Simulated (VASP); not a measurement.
A run of VASP 6.6.1:

The input INCAR:

```
PREC = Accurate ; ENCUT = 520
EDIFF = 1E-6 ; ISMEAR = -1
SIGMA = 0.05 ; LREAL = False
LASPH = True ; NELM = 150
ALGO = Normal ; ISIF = 2
LWAVE = False ; LCHARG = False
LMAXMIX = 4 ; LDAU = True
LDAUTYPE = 2 ; LDAUL = 2 -1
LDAUU = 6 0 ; LDAUJ = 0 0
LDAUPRINT = 1 ; GGA = PE
NBANDS = 30
```

The input KPOINTS:

```
regular mesh
0
Gamma
  9 9 9
```

Contents of POSCAR:

```
Cu3O2
1.0
   -2.0229820000      2.0229820000      3.6736170000
    2.0229820000     -2.0229820000      3.6736170000
    2.0229820000      2.0229820000     -3.6736170000
Cu O
3 2
Direct
    0.0000000000      0.0000000000      0.0000000000
    0.7500000000      0.2500000000      0.5000000000
    0.2500000000      0.7500000000      0.5000000000
    0.5000000000      0.0000000000      0.5000000000
    0.0000000000      0.5000000000      0.5000000000
```

Potentials or basis: VASP PAW PBE potentials, release 64 (Cu, O).

Command:

```console
$ cat potpaw_PBE.64/Cu/POTCAR potpaw_PBE.64/O/POTCAR > POTCAR
$ mpirun -np 1 vasp_std > vasp.out
```

Hardware: 1 thread of Intel Xeon 8481C (shared host).

Problem. Estimate the wall time of this run.

Solution. It took 2.5 min on 1 thread of Intel Xeon 8481C (shared host), peak memory 0.27 GiB. Counts: scf iterations 16, k points 75.
